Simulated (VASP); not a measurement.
# Ge (Pm-3m) in VASP: notebook

The runs below take Ge through electric field gradients, with PBE.

Program: VASP 6.6.1. These are calculated values, not measurements. Logs are shortened: lines on timing, memory, paths and dates and some standing lists are left out, and cuts for length are marked.

## (1) The cell of the first run

The structure is cubic, space group Pm-3m (No. 221). The conventional cell has a = 2.675 Å, b = 2.675 Å, c = 2.675 Å, α = 90.00°, β = 90.00°, γ = 90.00°. Ge (site symmetry m-3m) has 6 Ge at 2.68 Å within 3.5 Å.

## (2) Electric field gradients, PBE (volume scaled by 0.96)

File INCAR:

```
SYSTEM = Ge
PREC = Accurate
ENCUT = 520
EDIFF = 1E-8
ISMEAR = -1
SIGMA = 0.05
LREAL = .FALSE.
LASPH = .TRUE.
NELM = 100
ALGO = Normal
ISIF = 2
LWAVE = .FALSE.
LCHARG = .FALSE.
GGA = PE
LEFG = .TRUE.
NBANDS = 13
```

File KPOINTS:

```
regular mesh
0
G
  13 13 13
  0 0 0
```

File POSCAR:

```
Ge
1.0
    2.6754197873      0.0000000000      0.0000000000
    0.0000000000      2.6754197873      0.0000000000
    0.0000000000      0.0000000000      2.6754197873
Ge
1
Direct
    0.0000000000      0.0000000000      0.0000000000
```

Potentials or basis: VASP PAW PBE potentials, release 64 (Ge_d).

Launch:

```sh
cat potpaw_PBE.64/Ge_d/POTCAR > POTCAR
mpirun -np 1 vasp_std > vasp.out
```

OUTCAR:

```text
SYSTEM = Ge
   PREC = Accurate
   ENCUT = 520
   EDIFF = 1E-8
   ISMEAR = -1
   LREAL = .FALSE.
   LASPH = .TRUE.
   NELM = 100
   ISIF = 2
   GGA = PE

 ion  position               nearest neighbor table
   1  0.000  0.000  0.000-

  LATTYP: Found a simple cubic cell.
 ALAT       =     2.6754197873

  Lattice vectors:

 A1 = (   2.6754197873,   0.0000000000,   0.0000000000)
 A2 = (   0.0000000000,   2.6754197873,   0.0000000000)
 A3 = (   0.0000000000,   0.0000000000,   2.6754197873)

Analysis of symmetry for initial positions (statically):
=====================================================================
 Subroutine PRICEL returns:
 Original cell was already a primitive cell.

 Routine SETGRP: Setting up the symmetry group for a
 simple cubic supercell.

 Subroutine GETGRP returns: Found 48 space group operations
 (whereof 48 operations were pure point group operations)
 out of a pool of 48 trial point group operations.

The static configuration has the point symmetry O_h .

Analysis of symmetry for dynamics (positions and initial velocities):
=====================================================================
 Subroutine PRICEL returns:
 Original cell was already a primitive cell.

 Routine SETGRP: Setting up the symmetry group for a
 simple cubic supercell.

 Subroutine GETGRP returns: Found 48 space group operations
 (whereof 48 operations were pure point group operations)
 out of a pool of 48 trial point group operations.

The dynamic configuration has the point symmetry O_h .

 Subroutine INISYM returns: Found 48 space group operations
 (whereof 48 operations are pure point group operations),
 and found     1 'primitive' translations

----------------------------------------------------------------------------------------

                                     Primitive cell

  volume of cell :      19.1503

  direct lattice vectors                    reciprocal lattice vectors
     2.675419787  0.000000000  0.000000000     0.373773120  0.000000000  0.000000000
     0.000000000  2.675419787  0.000000000     0.000000000  0.373773120  0.000000000
     0.000000000  0.000000000  2.675419787     0.000000000  0.000000000  0.373773120

  length of vectors
     2.675419787  2.675419787  2.675419787     0.373773120  0.373773120  0.373773120

  position of ions in fractional coordinates (direct lattice)
     0.000000000  0.000000000  0.000000000

  ion indices of the primitive-cell ions
   primitive index   ion index
                 1           1

----------------------------------------------------------------------------------------

 KPOINTS: regular mesh

Automatic generation of k-mesh.
 Grid dimensions read from file:
 generate k-points for:   13   13   13

 Generating k-lattice:

  Cartesian coordinates                     Fractional coordinates (reciprocal lattice)
     0.028751778  0.000000000  0.000000000     0.076923077  0.000000000  0.000000000
     0.000000000  0.028751778  0.000000000     0.000000000  0.076923077  0.000000000
     0.000000000  0.000000000  0.028751778     0.000000000  0.000000000  0.076923077

  Length of vectors
     0.028751778  0.028751778  0.028751778

  Shift w.r.t. Gamma in fractional coordinates (k-lattice)
     0.000000000  0.000000000  0.000000000

 Subroutine IBZKPT returns following result:
 ===========================================

 Found     84 irreducible k-points:

 Following reciprocal coordinates:
            Coordinates               Weight
  0.000000  0.000000  0.000000      1.000000
  0.076923  0.000000  0.000000      6.000000
  0.153846  0.000000  0.000000      6.000000
  0.230769  0.000000  0.000000      6.000000
  0.307692  0.000000  0.000000      6.000000
  0.384615  0.000000  0.000000      6.000000
[... 16 lines left out ...]
  0.307692  0.307692  0.000000     12.000000
  0.384615  0.307692  0.000000     24.000000
 [... further k-points ...]
   k-points           NKPTS =     84   k-points in BZ     NKDIM =     84   number of bands    NBANDS=     13
   number of dos      NEDOS =    301   number of ions     NIONS =      1
   total plane-waves  NPLWV =   8000
   dimension x,y,z NGX =    20 NGY =   20 NGZ =   20
   dimension x,y,z NGXF=    40 NGYF=   40 NGZF=   40
   ions per type =               1
   NGX,Y,Z   is equivalent  to a cutoff of  12.43, 12.43, 12.43 a.u.
   NGXF,Y,Z  is equivalent  to a cutoff of  24.86, 24.86, 24.86 a.u.
 SYSTEM =  Ge
   PREC   = accura    normal or accurate (medium, high low for compatibility)
   ISTART =      0    job   : 0-new  1-cont  2-samecut
   ICHARG =      2    charge: 1-file 2-atom 10-const
   ISPIN  =      1    spin polarized calculation?
   LNONCOLLINEAR =      F non collinear calculations
   LSORBIT =      F    spin-orbit coupling
   LASPH  =      T    aspherical Exc in radial PAW
   ENCUT  =  520.0 eV  38.22 Ry    6.18 a.u.   4.97  4.97  4.97*2*pi/ulx,y,z
   NELM   =    100;   NELMIN=  2; NELMDL= -5     # of ELM steps
   EDIFF  = 0.1E-07   stopping-criterion for ELM
   LREAL  =      F    real-space projection
   EDIFFG = 0.1E-06   stopping-criterion for IOM
   NSW    =      0    number of steps for IOM
   IBRION =     -1    ionic relax: 0-MD 1-quasi-New 2-CG
   NFREE  =      0    steps in history (QN), initial steepest desc. (CG)
   ISIF   =      2    stress and relaxation
   ISYM   =      2    0-nonsym 1-usesym 2-fastsym
   POTIM  = 0.5000    time-step for ionic-motion
   TEBEG  =    0.0;   TEEND  =   0.0 temperature during run
   PSTRESS=    0.0 pullay stress
   NELECT =      14.0000    total number of electrons
   NUPDOWN=      -1.0000    fix difference up-down
   EMIN   =  10.00;   EMAX   =-10.00  energy-range for DOS
   EFERMI =   0.00;   METHOD = LEGACY
   ISMEAR =    -1;   SIGMA  =   0.05  broadening in eV -4-tet -1-fermi 0-gaus
   EFERMI_NEDOS =   21; number of points for ismear=-14 and -15
   IALGO  =     38    algorithm
   IMIX   =      4    mixing-type and parameters
     AMIX     =   0.40;   BMIX     =  1.00
     AMIX_MAG =   1.60;   BMIX_MAG =  1.00
  volume/ion in A,a.u.               =      19.15       129.23
  Fermi-wavevector in a.u.,A,eV,Ry     =   1.474774  2.786919 29.592119  2.174959
  Thomas-Fermi vector in A             =   2.589505
   LORBIT       =      0    0 simple, 1 ext, 2 COOP (PROOUT), +10 PAW based schemes
   GGA     = PE    functional components
   LHFCALC =     F    Hartree Fock is set to
   AEXX    =    0.0000 exact exchange contribution
   IVDW    =     0    specifies the selected vdW correction
   LEPSILON=     F    determine dielectric tensor
   LRPA    =     F    only Hartree local field effects (RPA)
 non-spin polarized calculation
  energy-cutoff  :      520.00
  volume of cell :       19.15
 maximum number of plane-waves:       526
 NGX is ok and might be reduce to    20
   NGX =  9   NGY =  9   NGZ =  9

 number of electron      13.9999972 magnetization

 Free energy of the ion-electron system (eV)
  ---------------------------------------------------
  ext. energy  EPLUGINS =         0.00000000
  ---------------------------------------------------
  free energy    TOTEN  =        -4.27248856 eV

  energy without entropy =       -4.26800841  energy(sigma->0) =       -4.27024849

 E-fermi :   6.4038     XC(G=0): -11.1004

 val. band max:        6.3981131674   @ k =   0.3077   0.3077   0.0000
 cond. band min:       6.4905315921   @ k =   0.2308   0.0769   0.0000
 fundamental gap:      0.0924184246
 Fermi energy:         6.4037546816

 k-point     1 :       0.0000    0.0000    0.0000
  band No.  band energies     occupation
      1     -18.3688      2.00000
      2     -18.3688      2.00000
      3     -18.0967      2.00000
      4     -18.0967      2.00000
      5     -18.0967      2.00000
      6      -6.7157      2.00000
      7      13.1326      0.00000
      8      13.1326      0.00000
      9      13.1326      0.00000
     10      16.5007      0.00000
     11      16.5007      0.00000
     12      19.1823      0.00000
     13      35.4392      0.00000

 k-point     2 :       0.0769    0.0000    0.0000
  band No.  band energies     occupation
      1     -18.3679      2.00000
      2     -18.3567      2.00000
      3     -18.1008      2.00000
      4     -18.1008      2.00000
      5     -18.0963      2.00000
      6      -6.5963      2.00000
      7      11.4610      0.00000
      8      13.2486      0.00000
      9      13.2486      0.00000
     10      16.6064      0.00000
     11      17.7013      0.00000
[... 339 lines left out ...]
 k-point    24 :       0.3846    0.3077    0.0000
  band No.  band energies     occupation
      1     -18.2786      2.00000
      2     -18.2271      2.00000
      3     -18.1533      2.00000
      4     -18.1381      2.00000
      5     -18.0981      2.00000
      6      -2.0010      2.00000
      7       3.8331      2.00000
      8       6.8045      0.00066
      9      13.6276      0.00000
     10      17.2405      0.00000
     11      22.0335      0.00000
     12      25.7265      0.00000
     13      26.2639      0.00000

 [... further k-points ...]
[... 5 lines left out ...]
  --------------------------------------------------------------------------------------
  -------------------------------------------------------------------------------------
  Total        0.3642795      0.3642795      0.3642795      0.0000000     -0.0000000     -0.0000000
  in kB       30.4768096     30.4768096     30.4768096      0.0000000     -0.0000000     -0.0000000
  external PRESSURE =      30.4768096 kB  Pullay stress =       0.0000000 kB

 VOLUME and BASIS-vectors are now :
 -----------------------------------------------------------------------------
  energy-cutoff  :      520.00
  volume of cell :       19.15
      direct lattice vectors                 reciprocal lattice vectors
     2.675419787  0.000000000  0.000000000     0.373773120  0.000000000  0.000000000
     0.000000000  2.675419787  0.000000000     0.000000000  0.373773120  0.000000000
     0.000000000  0.000000000  2.675419787     0.000000000  0.000000000  0.373773120

 POSITION                                       TOTAL-FORCE (eV/Angst)
 -----------------------------------------------------------------------------------
      0.00000      0.00000      0.00000         0.000000      0.000000      0.000000
 -----------------------------------------------------------------------------------
    total drift:                                0.000000      0.000000      0.000000

  FREE ENERGIE OF THE ION-ELECTRON SYSTEM (eV)
  ---------------------------------------------------
  free  energy   TOTEN  =        -4.2724885620 eV

  energy  without entropy=       -4.2680084120  energy(sigma->0) =       -4.27024849

 Electric field gradients (V/A^2)
---------------------------------------------------------------------
 ion       V_xx      V_yy      V_zz      V_xy      V_xz      V_yz
---------------------------------------------------------------------
   1      -0.000     0.000    -0.000     0.000    -0.000     0.000
---------------------------------------------------------------------

 Electric field gradients after diagonalization (V/A^2)
 (convention: |V_zz| > |V_xx| > |V_yy|)
----------------------------------------------------------------------
 ion       V_xx      V_yy      V_zz     asymmetry (V_yy - V_xx)/ V_zz
----------------------------------------------------------------------
   1      -0.000     0.000    -0.000      -0.257
----------------------------------------------------------------------

           NMR quadrupolar parameters

 Cq : quadrupolar parameter    Cq=e*Q*V_zz/h
 eta: asymmetry parameters     (V_yy - V_xx)/ V_zz
 Q  : nuclear electric quadrupole moment in mb (millibarn)
----------------------------------------------------------------------
 ion       Cq(MHz)       eta       Q (mb)
----------------------------------------------------------------------
   1      -0.000      -0.257       1.000
----------------------------------------------------------------------
```

Wall time 29 s (1 thread of Intel Xeon 8259CL, shared host); peak memory 0.13 GiB.

Results:

| Item | Value |
| --- | --- |
| Free energy | -4.2725 eV |
| Pressure | 3.0 GPa |
| Band gap on the k mesh | zero (band 7 reaches 13.13 eV, above the bottom of band 8 at 4.00 eV) |

Levels at points of the mesh, in eV from the Fermi level:
| k point | band 4 | band 5 | band 6 | band 7 | band 8 | band 9 | band 10 | band 11 |
| --- | --- | --- | --- | --- | --- | --- | --- | --- |
| (0.00, 0.00, 0.00) | -24.50 | -24.50 | -13.12 | 6.73 | 6.73 | 6.73 | 10.10 | 10.10 |

Caveat: without QUAD_EFG the Cq values of the log hold for a quadrupole moment of 1 mb, not for the nuclei.

## (3) Electric field gradients, PBE (volume scaled by 0.98)

File INCAR:

```
SYSTEM = Ge
ALGO = Normal
EDIFF = 1E-8
ENCUT = 520
GGA = PE
ISIF = 2
ISMEAR = -1
LASPH = .TRUE.
LCHARG = .FALSE.
LEFG = .TRUE.
LREAL = .FALSE.
LWAVE = .FALSE.
NBANDS = 13
NELM = 60
PREC = Accurate
SIGMA = 0.05
```

File KPOINTS:

```
k-points
0
G
  13 13 13
  0 0 0
```

File POSCAR:

```
Ge
1.0
    2.6938715413      0.0000000000      0.0000000000
    0.0000000000      2.6938715413      0.0000000000
    0.0000000000      0.0000000000      2.6938715413
Ge
1
Direct
    0.0000000000      0.0000000000      0.0000000000
```

Potentials or basis: VASP PAW PBE potentials, release 64 (Ge_d).

Launch:

```sh
cat potpaw_PBE.64/Ge_d/POTCAR > POTCAR
mpirun -np 1 vasp_std > vasp.out
```

OUTCAR:

```text
SYSTEM = Ge
   EDIFF = 1E-8
   ENCUT = 520
   GGA = PE
   ISIF = 2
   ISMEAR = -1
   LASPH = .TRUE.
   LREAL = .FALSE.
   NELM = 60
   PREC = Accurate

 ion  position               nearest neighbor table
   1  0.000  0.000  0.000-

  LATTYP: Found a simple cubic cell.
 ALAT       =     2.6938715413

  Lattice vectors:

 A1 = (   2.6938715413,   0.0000000000,   0.0000000000)
 A2 = (   0.0000000000,   2.6938715413,   0.0000000000)
 A3 = (   0.0000000000,   0.0000000000,   2.6938715413)

[... 587 lines left out ...]
    total drift:                                0.000000      0.000000      0.000000

  FREE ENERGIE OF THE ION-ELECTRON SYSTEM (eV)
  ---------------------------------------------------
  free  energy   TOTEN  =        -4.2781720299 eV

  energy  without entropy=       -4.2736792671  energy(sigma->0) =       -4.27592565

 Electric field gradients (V/A^2)
---------------------------------------------------------------------
 ion       V_xx      V_yy      V_zz      V_xy      V_xz      V_yz
---------------------------------------------------------------------
   1      -0.000     0.000    -0.000    -0.000     0.000     0.000
---------------------------------------------------------------------

 Electric field gradients after diagonalization (V/A^2)
 (convention: |V_zz| > |V_xx| > |V_yy|)
----------------------------------------------------------------------
 ion       V_xx      V_yy      V_zz     asymmetry (V_yy - V_xx)/ V_zz
----------------------------------------------------------------------
   1      -0.000     0.000    -0.000      -0.571
----------------------------------------------------------------------

           NMR quadrupolar parameters

 Cq : quadrupolar parameter    Cq=e*Q*V_zz/h
 eta: asymmetry parameters     (V_yy - V_xx)/ V_zz
 Q  : nuclear electric quadrupole moment in mb (millibarn)
----------------------------------------------------------------------
 ion       Cq(MHz)       eta       Q (mb)
----------------------------------------------------------------------
   1      -0.000      -0.571       1.000
----------------------------------------------------------------------
```

OSZICAR:

```text
N       E                     dE             d eps       ncg     rms          rms(c)
DAV:   1     0.590513902541E+02    0.59051E+02   -0.70991E+03  2468   0.291E+03
DAV:   2     0.122122070147E+01   -0.57830E+02   -0.55434E+02  2344   0.405E+02
DAV:   3    -0.420513519239E+01   -0.54264E+01   -0.54071E+01  2484   0.706E+01
DAV:   4    -0.428104567591E+01   -0.75910E-01   -0.75886E-01  2534   0.895E+00
DAV:   5    -0.428179880695E+01   -0.75313E-03   -0.75313E-03  2549   0.101E+00    0.143E+00
DAV:   6    -0.427862447643E+01    0.31743E-02   -0.57357E-03  2739   0.172E+00    0.820E-01
DAV:   7    -0.427816875544E+01    0.45572E-03   -0.44451E-03  2654   0.125E+00    0.776E-02
DAV:   8    -0.427817625056E+01   -0.74951E-05   -0.71533E-04  2614   0.617E-01    0.330E-02
DAV:   9    -0.427817239334E+01    0.38572E-05   -0.29044E-05  2736   0.113E-01    0.665E-03
DAV:  10    -0.427817225309E+01    0.14025E-06   -0.90591E-07  2404   0.102E-02    0.125E-03
DAV:  11    -0.427817203852E+01    0.21457E-06   -0.13209E-07  2544   0.441E-03    0.132E-04
DAV:  12    -0.427817202988E+01    0.86425E-08   -0.10192E-09  1782   0.415E-04
   1 F= -.42781720E+01 E0= -.42759256E+01  d E =-.449276E-02
```

It took 25 s on 1 thread of Intel Xeon 8259CL, shared host; peak memory 0.13 GiB.

Results:

| Quantity | Value |
| --- | --- |
| Free energy | -4.2782 eV |
| Pressure | 1.5 GPa |
| Band gap on the k mesh | zero (band 7 reaches 12.80 eV, above the bottom of band 8 at 3.82 eV) |

Caveat: without QUAD_EFG the Cq values of the log hold for a quadrupole moment of 1 mb, not for the nuclei.

(Part 1 of 3 ends here.)
